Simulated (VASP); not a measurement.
# Mg12TeF23 (a cell with a defect) in VASP: electric field gradients with PBE

Aim: the electric field gradients of Mg12TeF23 (a cell with a defect) with PBE.

Everything below comes from runs of VASP 6.6.1. Logs are shortened: lines on timing, memory, paths and dates and some standing lists are left out, and cuts for length are marked.

### Step 1. The cell of the first run

The cell holds a defect, 36 atoms: a = 6.527 Å, b = 6.527 Å, c = 9.143 Å, α = 90.00°, β = 90.00°, γ = 90.00°.

### Step 2. Electric field gradients, PBE

Contents of INCAR:

```
SYSTEM = Mg12TeF23
  ALGO = Normal
  EDIFF = 1E-8
  ENCUT = 520
  GGA = PE
  ISIF = 2
  ISMEAR = -1
  LASPH = .True.
  LCHARG = .False.
  LEFG = .True.
  LREAL = Auto
  LWAVE = .False.
  NBANDS = 120
  NELECT = 192.0
  NELM = 100
  PREC = Accurate
  SIGMA = 0.01
```

Contents of KPOINTS:

```
k-points
0
Gamma
  3 3 2
  0 0 0
```

Contents of POSCAR:

```
Mg12TeF23
1.0
    4.6151966100      4.6151966100      0.0000000000
   -4.6151966100      4.6151966100      0.0000000000
    0.0000000000      0.0000000000      9.1433505300
Mg Te F
12 1 23
Direct
    0.5000000000      0.0000000000      0.1666666667
    0.5000000000      0.0000000000      0.5000000000
    0.5000000000      0.0000000000      0.8333333333
    0.0000000000      0.5000000000      0.1666666667
    0.0000000000      0.5000000000      0.5000000000
    0.0000000000      0.5000000000      0.8333333333
    0.0000000000      0.0000000000      0.0000000000
    0.0000000000      0.0000000000      0.3333333333
    0.0000000000      0.0000000000      0.6666666667
    0.5000000000      0.5000000000      0.0000000000
    0.5000000000      0.5000000000      0.3333333333
    0.5000000000      0.5000000000      0.6666666667
    0.6970798600      0.0000000000      0.0000000000
    0.6970798600      0.0000000000      0.3333333333
    0.6970798600      0.0000000000      0.6666666667
    0.1970798600      0.5000000000      0.0000000000
    0.1970798600      0.5000000000      0.3333333333
    0.1970798600      0.5000000000      0.6666666667
    0.5000000000      0.6970798600      0.1666666667
    0.5000000000      0.6970798600      0.5000000000
    0.5000000000      0.6970798600      0.8333333333
    0.0000000000      0.1970798600      0.1666666667
    0.0000000000      0.1970798600      0.5000000000
    0.0000000000      0.1970798600      0.8333333333
    0.3029201400      0.0000000000      0.0000000000
    0.3029201400      0.0000000000      0.3333333333
    0.3029201400      0.0000000000      0.6666666667
    0.8029201400      0.5000000000      0.0000000000
    0.8029201400      0.5000000000      0.3333333333
    0.8029201400      0.5000000000      0.6666666667
    0.5000000000      0.3029201400      0.1666666667
    0.5000000000      0.3029201400      0.5000000000
    0.5000000000      0.3029201400      0.8333333333
    0.0000000000      0.8029201400      0.1666666667
    0.0000000000      0.8029201400      0.5000000000
    0.0000000000      0.8029201400      0.8333333333
```

Potentials or basis: VASP PAW PBE potentials, release 64 (Mg, Te, F).

Command:

```
> cat potpaw_PBE.64/Mg/POTCAR potpaw_PBE.64/Te/POTCAR potpaw_PBE.64/F/POTCAR > POTCAR
> mpirun -np 1 vasp_std > vasp.out
```

OUTCAR:

```text
SYSTEM = Mg12TeF23
   EDIFF = 1E-8
   ENCUT = 520
   GGA = PE
   ISIF = 2
   ISMEAR = -1
   LASPH = .True.
   LREAL = Auto
   NELECT = 192.0
   NELM = 100
   PREC = Accurate

 ion  position               nearest neighbor table
   1  0.500  0.000  0.167-  19 1.98  31 1.98  26 1.99  14 1.99  13 1.99  25 1.99   2 3.05   3 3.05
                             8 3.60  11 3.60  11 3.60   8 3.60  10 3.60  10 3.60   7 3.60   7 3.60
   2  0.500  0.000  0.500-  20 1.98  32 1.98  14 1.99  26 1.99  27 1.99  15 1.99   1 3.05   3 3.05
                            11 3.60  12 3.60   8 3.60   9 3.60  11 3.60  12 3.60   8 3.60   9 3.60
   3  0.500  0.000  0.833-  21 1.98  33 1.98  27 1.99  15 1.99  13 1.99  25 1.99   2 3.05   1 3.05
                             9 3.60  12 3.60  12 3.60   9 3.60  10 3.60  10 3.60   7 3.60   7 3.60
   4  0.000  0.500  0.167-  22 1.98  34 1.98  29 1.99  17 1.99  16 1.99  28 1.99   5 3.05   6 3.05
                             8 3.60  11 3.60   8 3.60  11 3.60   7 3.60  10 3.60  10 3.60   7 3.60
   5  0.000  0.500  0.500-  23 1.98  35 1.98  17 1.99  29 1.99  30 1.99  18 1.99   4 3.05   6 3.05
                            11 3.60  12 3.60   8 3.60   9 3.60   8 3.60   9 3.60  11 3.60  12 3.60
   6  0.000  0.500  0.833-  24 1.98  36 1.98  30 1.99  18 1.99  16 1.99  28 1.99   5 3.05   4 3.05
                             9 3.60  12 3.60   9 3.60  12 3.60   7 3.60  10 3.60  10 3.60   7 3.60
   7  0.000  0.000  0.000-  13 1.98  25 1.98  24 1.99  22 1.99  34 1.99  36 1.99   8 3.05   9 3.05
                             1 3.60   3 3.60   4 3.60   6 3.60   4 3.60   6 3.60   1 3.60   3 3.60
   8  0.000  0.000  0.333-  14 1.98  26 1.98  22 1.99  34 1.99  23 1.99  35 1.99   7 3.05   9 3.05
                             1 3.60   4 3.60   4 3.60   1 3.60   2 3.60   5 3.60   5 3.60   2 3.60
   9  0.000  0.000  0.667-  15 1.98  27 1.98  24 1.99  36 1.99  35 1.99  23 1.99   7 3.05   8 3.05
[... 9 lines left out ...]
  14  0.697  0.000  0.333-   8 1.98   1 1.99   2 1.99
  15  0.697  0.000  0.667-   9 1.98   3 1.99   2 1.99
  16  0.197  0.500  0.000-  10 1.98   6 1.99   4 1.99
  17  0.197  0.500  0.333-  11 1.98   4 1.99   5 1.99
  18  0.197  0.500  0.667-  12 1.98   6 1.99   5 1.99
  19  0.500  0.697  0.167-   1 1.98  11 1.99  10 1.99
  20  0.500  0.697  0.500-   2 1.98  11 1.99  12 1.99
  21  0.500  0.697  0.833-   3 1.98  12 1.99  10 1.99
  22  0.000  0.197  0.167-   4 1.98   8 1.99   7 1.99
  23  0.000  0.197  0.500-   5 1.98   8 1.99   9 1.99
  24  0.000  0.197  0.833-   6 1.98   9 1.99   7 1.99
  25  0.303  0.000  0.000-   7 1.98   3 1.99   1 1.99  13 2.57
  26  0.303  0.000  0.333-   8 1.98   1 1.99   2 1.99
  27  0.303  0.000  0.667-   9 1.98   3 1.99   2 1.99
  28  0.803  0.500  0.000-  10 1.98   6 1.99   4 1.99
  29  0.803  0.500  0.333-  11 1.98   4 1.99   5 1.99
  30  0.803  0.500  0.667-  12 1.98   6 1.99   5 1.99
  31  0.500  0.303  0.167-   1 1.98  11 1.99  10 1.99
  32  0.500  0.303  0.500-   2 1.98  11 1.99  12 1.99
  33  0.500  0.303  0.833-   3 1.98  12 1.99  10 1.99
  34  0.000  0.803  0.167-   4 1.98   8 1.99   7 1.99
  35  0.000  0.803  0.500-   5 1.98   8 1.99   9 1.99
  36  0.000  0.803  0.833-   6 1.98   9 1.99   7 1.99

  LATTYP: Found a simple tetragonal cell.
 ALAT       =     6.5268736389
 C/A-ratio  =     1.4008775159

  Lattice vectors:

 A1 = (   4.6151966100,   4.6151966100,   0.0000000000)
 A2 = (  -4.6151966100,   4.6151966100,   0.0000000000)
 A3 = (   0.0000000000,   0.0000000000,   9.1433505300)

Analysis of symmetry for initial positions (statically):
=====================================================================
 Subroutine PRICEL returns:
 Original cell was already a primitive cell.

 Routine SETGRP: Setting up the symmetry group for a
 simple tetragonal supercell.

 Subroutine GETGRP returns: Found  4 space group operations
 (whereof  4 operations were pure point group operations)
 out of a pool of 16 trial point group operations.

The static configuration has the point symmetry C_2v.

Analysis of symmetry for dynamics (positions and initial velocities):
=====================================================================
 Subroutine PRICEL returns:
 Original cell was already a primitive cell.

 Routine SETGRP: Setting up the symmetry group for a
 simple tetragonal supercell.

 Subroutine GETGRP returns: Found  4 space group operations
 (whereof  4 operations were pure point group operations)
[... 166 lines left out ...]
   EMIN   =  10.00;   EMAX   =-10.00  energy-range for DOS
   EFERMI =   0.00;   METHOD = LEGACY
   ISMEAR =    -1;   SIGMA  =   0.01  broadening in eV -4-tet -1-fermi 0-gaus
   EFERMI_NEDOS =   21; number of points for ismear=-14 and -15
   IALGO  =     38    algorithm
   IMIX   =      4    mixing-type and parameters
     AMIX     =   0.40;   BMIX     =  1.00
     AMIX_MAG =   1.60;   BMIX_MAG =  1.00
  volume/ion in A,a.u.               =      10.82        73.01
  Fermi-wavevector in a.u.,A,eV,Ry     =   1.293213  2.443818 22.754373  1.672399
  Thomas-Fermi vector in A             =   2.424872
   LORBIT       =      0    0 simple, 1 ext, 2 COOP (PROOUT), +10 PAW based schemes
   GGA     = PE    functional components
   LHFCALC =     F    Hartree Fock is set to
   AEXX    =    0.0000 exact exchange contribution
   IVDW    =     0    specifies the selected vdW correction
   LEPSILON=     F    determine dielectric tensor
   LRPA    =     F    only Hartree local field effects (RPA)
 non-spin polarized calculation
  energy-cutoff  :      520.00
  volume of cell :      389.51
 maximum number of plane-waves:     10509
 NGX is ok and might be reduce to    50

 number of electron     191.9999988 magnetization

 Free energy of the ion-electron system (eV)
  ---------------------------------------------------
  ext. energy  EPLUGINS =         0.00000000
  ---------------------------------------------------
  free energy    TOTEN  =      -166.39817520 eV

  energy without entropy =     -166.39817520  energy(sigma->0) =     -166.39817520

 E-fermi :   5.0004     XC(G=0): -10.0164

 val. band max:        4.7382031687   @ k =   0.3333   0.0000   0.5000
 cond. band min:       6.6826113318   @ k =   0.0000   0.0000   0.0000
 fundamental gap:      1.9444081631
 Fermi energy:         5.0003728567

 k-point     1 :       0.0000    0.0000    0.0000
  band No.  band energies     occupation
      1     -21.6730      2.00000
      2     -21.3518      2.00000
      3     -21.2493      2.00000
      4     -21.1895      2.00000
      5     -21.1170      2.00000
      6     -21.0668      2.00000
[... 877 lines left out ...]
    107      12.0966      0.00000
    108      12.3425      0.00000
 [bands above 108 left out]

------------------------ aborting loop because EDIFF is reached ----------------------------------------

  FORCE on cell =-STRESS in cart. coord.  units (eV):
  Direction    XX          YY          ZZ          XY          YZ          ZX
  --------------------------------------------------------------------------------------
  -------------------------------------------------------------------------------------
  Total       58.1351842     58.1351842     62.2652055     27.3299984      0.0000000      0.0000000
  in kB      239.1298854    239.1298854    256.1180750    112.4176261      0.0000000      0.0000000
  external PRESSURE =     244.7926153 kB  Pullay stress =       0.0000000 kB

 VOLUME and BASIS-vectors are now :
 -----------------------------------------------------------------------------
  energy-cutoff  :      520.00
  volume of cell :      389.51
      direct lattice vectors                 reciprocal lattice vectors
     4.615196610  4.615196610  0.000000000     0.108337746  0.108337746  0.000000000
    -4.615196610  4.615196610  0.000000000    -0.108337746  0.108337746  0.000000000
     0.000000000  0.000000000  9.143350530     0.000000000  0.000000000  0.109369098

 POSITION                                       TOTAL-FORCE (eV/Angst)
 -----------------------------------------------------------------------------------
      2.30760      2.30760      1.52389        -5.504657     -5.504657      8.724147
      2.30760      2.30760      4.57168         0.135002      0.135002      0.000000
      2.30760      2.30760      7.61946        -5.504657     -5.504657     -8.724147
     -2.30760      2.30760      1.52389        -0.116902     -0.116902     -0.434172
     -2.30760      2.30760      4.57168        -0.018866     -0.018866      0.000000
     -2.30760      2.30760      7.61946        -0.116902     -0.116902      0.434172
[... 28 lines left out ...]
     -3.70563      3.70563      4.57168         0.082476     -0.020358      0.000000
     -3.70563      3.70563      7.61946         1.465615      0.214432     -1.193590
 -----------------------------------------------------------------------------------
    total drift:                               -0.003408     -0.003408      0.000001

  FREE ENERGIE OF THE ION-ELECTRON SYSTEM (eV)
  ---------------------------------------------------
  free  energy   TOTEN  =      -166.3981752020 eV

  energy  without entropy=     -166.3981752020  energy(sigma->0) =     -166.39817520

 Electric field gradients (V/A^2)
---------------------------------------------------------------------
 ion       V_xx      V_yy      V_zz      V_xy      V_xz      V_yz
---------------------------------------------------------------------
   1      10.001    10.001   -20.001   -16.041    30.287    30.287
   2       2.736     2.736    -5.472     2.845    -0.000     0.000
   3      10.001    10.001   -20.001   -16.041   -30.287   -30.287
   4       1.901     1.901    -3.803     5.647    -0.283    -0.283
   5       2.539     2.539    -5.077     3.837     0.000    -0.000
   6       1.901     1.901    -3.803     5.647     0.283     0.283
[... 28 lines left out ...]
  35      -7.312    -5.999    13.312   -40.485    -0.000     0.000
  36     -17.432    -1.034    18.466   -45.414    12.327     2.155
---------------------------------------------------------------------

 Electric field gradients after diagonalization (V/A^2)
 (convention: |V_zz| > |V_xx| > |V_yy|)
----------------------------------------------------------------------
 ion       V_xx      V_yy      V_zz     asymmetry (V_yy - V_xx)/ V_zz
----------------------------------------------------------------------
   1      30.376    26.042   -56.418       0.077
   2      -5.472    -0.108     5.581       0.961
   3      30.376    26.042   -56.418       0.077
   4      -3.817    -3.746     7.563       0.009
   5      -5.077    -1.298     6.375       0.593
   6      -3.817    -3.746     7.563       0.009
[... 28 lines left out ...]
  35      33.834    13.312   -47.146       0.435
  36      38.947    18.002   -56.949       0.368
----------------------------------------------------------------------

           NMR quadrupolar parameters

 Cq : quadrupolar parameter    Cq=e*Q*V_zz/h
 eta: asymmetry parameters     (V_yy - V_xx)/ V_zz
 Q  : nuclear electric quadrupole moment in mb (millibarn)
----------------------------------------------------------------------
 ion       Cq(MHz)       eta       Q (mb)
----------------------------------------------------------------------
   1      -0.136       0.077       1.000
   2       0.013       0.961       1.000
   3      -0.136       0.077       1.000
   4       0.018       0.009       1.000
   5       0.015       0.593       1.000
   6       0.018       0.009       1.000
[... 28 lines left out ...]
  35      -0.114       0.435       1.000
  36      -0.138       0.368       1.000
----------------------------------------------------------------------
```

It took 18 min on 1 thread of Intel Xeon Platinum 8259CL at 2.50GHz (Skylake/Cascade Lake), shared host; peak memory 0.55 GiB.

Results:

| Property | Result |
| --- | --- |
| Free energy | -166.3982 eV |
| Largest force | 13.034 eV/Å |
| Largest electric field gradient by atom | Mg -56.4, +5.6, +7.6, +6.4, -65.5, +6.3, +6.2, +6.0 (each value once); Te -316.3; F -40.2, -49.8, -48.2, -47.1, -46.1, -56.9, +33.3, -45.6, -63.6, -48.8 (each value once) V/Å² |

Forces on the atoms (eV/Å):
```
Mg  -5.505 -5.505  8.724
Mg   0.135  0.135  0.000
Mg  -5.505 -5.505 -8.724
Mg  -0.117 -0.117 -0.434
Mg  -0.019 -0.019  0.000
Mg  -0.117 -0.117  0.434
Mg   9.216  9.216  0.000
Mg  -0.175 -0.175 -0.681
Mg  -0.175 -0.175  0.681
Mg   0.230  0.230  0.000
Mg   0.020  0.020 -0.533
Mg   0.020  0.020  0.533
Te   2.998  2.998  0.000
F    0.002  0.002  1.222
F    0.002  0.002 -1.222
F    0.013  0.013  0.000
F   -0.014 -0.014  0.260
F   -0.014 -0.014 -0.260
F    0.265 -1.397  1.144
F    0.012 -0.058  0.000
F    0.265 -1.397 -1.144
F    0.214  1.466  1.194
F   -0.020  0.082  0.000
F    0.214  1.466 -1.194
F   -2.133 -2.133  0.000
F   -0.077 -0.077  0.326
F   -0.077 -0.077 -0.326
F    0.157  0.157  0.000
F    0.012  0.012  0.251
F    0.012  0.012 -0.251
F   -1.397  0.265  1.144
F   -0.058  0.012  0.000
F   -1.397  0.265 -1.144
F    1.466  0.214  1.194
F    0.082 -0.020  0.000
F    1.466  0.214 -1.194
```

Electric field gradients, principal values (V/Å²):
```
 atom   least   middle  greatest (by size)
 1 Mg  26.042   30.376             -56.418
 2 Mg  -0.108   -5.472               5.581
 3 Mg  26.042   30.376             -56.418
 4 Mg  -3.746   -3.817               7.563
 5 Mg  -1.298   -5.077               6.375
 6 Mg  -3.746   -3.817               7.563
 7 Mg  29.253   36.224             -65.477
 8 Mg  -1.610   -4.715               6.325
 9 Mg  -1.610   -4.715               6.325
10 Mg  -1.198   -4.957               6.155
11 Mg  -0.204   -5.749               5.953
12 Mg  -0.204   -5.749               5.953
13 Te  15.115  301.156            -316.271
 14 F   1.126   39.116             -40.241
 15 F   1.126   39.116             -40.241
 16 F  19.578   30.257             -49.834
 17 F  16.378   31.863             -48.241
 18 F  16.378   31.863             -48.241
 19 F  14.933   32.196             -47.130
 20 F  13.561   32.571             -46.132
 21 F  14.933   32.196             -47.130
 22 F  18.002   38.947             -56.949
 23 F  13.312   33.834             -47.146
 24 F  18.002   38.947             -56.949
 25 F  -0.280  -33.004              33.284
 26 F  14.526   31.112             -45.638
 27 F  14.526   31.112             -45.638
 28 F  25.827   37.727             -63.554
 29 F  15.852   32.937             -48.789
 30 F  15.852   32.937             -48.789
 31 F  14.933   32.196             -47.130
 32 F  13.561   32.571             -46.132
 33 F  14.933   32.196             -47.130
 34 F  18.002   38.947             -56.949
 35 F  13.312   33.834             -47.146
 36 F  18.002   38.947             -56.949
```

Caveat: the cell carries a net charge on a neutralising background, which shifts energy and pressure; the cell is charged against a uniform background, so pressure and absolute levels hang on convention; without QUAD_EFG the Cq values of the log hold for a quadrupole moment of 1 mb, not for the nuclei; spin-orbit coupling is left out, which moves the levels of the heavy elements.
